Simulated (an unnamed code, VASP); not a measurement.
C in VASP and in the unnamed code

```
C
1.0
     2.12732   -1.22828    0.00000
     2.12732    1.22828    0.00000
    -1.37907    0.00000    3.50283
C
2
Direct
  0.16664 0.16664 0.99991
  0.83336 0.83336 0.00009
```

Alike in both runs: task relaxation of cell and atoms; functional revPBE; k mesh 13 × 13 × 8; occupations fermi-dirac, width 0.05 eV; no spin polarisation.

```csv
,VASP,unnamed code
version,VASP 6.6.1,unnamed code
potentials or method,"VASP PAW PBE potentials, release 64 (C)",unnamed-code PAW
plane-wave cutoff (eV),600,420
valence electrons in the cell,8,8
```

The unnamed code gave:

| Item | Value |
| --- | --- |
| gap on the k mesh at the Fermi level, each at its own relaxed structure (eV) | 1.49 |
| relaxed volume (Å³/atom) | 13.60 |
| relaxed cell length with the largest relative difference (Å) | 5.319 |

Q: Which values does VASP return?

A: gap on the k mesh at the Fermi level, each at its own relaxed structure (eV): 1.36; relaxed volume (Å³/atom): 11.27; relaxed cell length with the largest relative difference (Å): 4.475.

VASP's potentials were made for PBE, not for revPBE. One of these differences is far larger than is usual between the two programs; its cause wasn't traced.

Noted on VASP's run: the volume moved by over 15 %. Noted on the unnamed code's run: the volume moved by over 15 %; odd divisions of the mesh miss points on the zone boundary, where band edges often lie, so the gap on the mesh can be too wide; the plane-wave basis is chosen anew once the cell has moved, so the energies of steps on either side of that aren't comparable.

Time and hardware:

|  | VASP | unnamed code |
| --- | --- | --- |
| wall time | not given | 56 s |
| run on | 1 core | 2 threads |
| processor | Intel Xeon Platinum 8259CL (Skylake/Cascade Lake) | Intel Xeon Platinum 8488C (Sapphire Rapids) |
| launch command | `mpirun -np 1 vasp_std > vasp.out` | `dft run input.yaml --threads 2 --pin off --max-ram 5632MiB --backend cpu --events-out ev --progress --plain --runs-dir out` |

Each time is that of a single run on a shared host, so it is rough. The unnamed code's time covers its whole relaxation, of 33 steps. The unnamed code was a development build.
